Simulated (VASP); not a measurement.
Set up this calculation in VASP 6.6.1, as the native input.

```
Task                   : relaxation of cell and atoms
Functional             : PBE
Potentials or basis    : VASP PAW PBE potentials, release 64 (Mg, Ge_d)
Cutoff                 : 600 eV
k mesh                 : 6 × 6 × 6
Occupations            : gaussian, width 0.1 eV
Spin                   : no spin polarisation
Dipole correction      : no
Further INCAR settings : ALGO = Normal; EDIFF = 1e-06; IBRION = 2; EDIFFG = -0.05; NSW = 80; ISIF = 3
```

The structure of MgGe2 lies in POSCAR:

```
MgGe2
1.0
    1.8910577244      1.0918026863      4.9595724748
   -1.8910577244      1.0918026863      4.9595724748
    0.0000000000     -2.1836053725      4.9595724748
Mg Ge
1 2
Direct
    0.0000000000      0.0000000000      0.0000000000
    0.7978240743      0.7978240743      0.7978240743
    0.2021759257      0.2021759257      0.2021759257
```

The input as run:

INCAR

```
PREC = Accurate
ENCUT = 600
EDIFF = 1E-6
ISMEAR = 0
SIGMA = 0.1
LREAL = False
LASPH = True
NELM = 60
ALGO = Normal
ISIF = 3
LWAVE = False
LCHARG = False
GGA = PE
IBRION = 2
NSW = 80
EDIFFG = -0.05
```

KPOINTS

```
regular mesh
0
Gamma
  6 6 6
```

Potentials or basis: VASP PAW PBE potentials, release 64 (Mg, Ge_d).

Command:

```console
$ cat potpaw_PBE.64/Mg/POTCAR potpaw_PBE.64/Ge_d/POTCAR > POTCAR
$ mpirun -np 1 vasp_std > vasp.out
```

Results of the run:

```yaml
Relaxed_volume: 21.64 Å³/atom
Relaxed_cell: a = 5.224 Å, b = 5.224 Å, c = 5.224 Å, α = 45.01°, β = 45.01°, γ = 45.01°
Space_group_after_relaxing_to_0.1_Å: R-3m (No. 166)
Energy_gained_by_relaxing: 60.7 meV/atom
Ionic_steps: 6
Pressure_after_relaxing: 0.0 GPa
Largest_force_after_relaxing: 0.006 eV/Å
Band_gap_on_the_k_mesh: zero (bands 15 and 16 overlap by 0.94 eV)
```

Wall time 3.4 min on 1 thread of Intel(R) Xeon(R) 6975P-C (Granite Rapids) (shared host), peak memory 0.34 GiB.
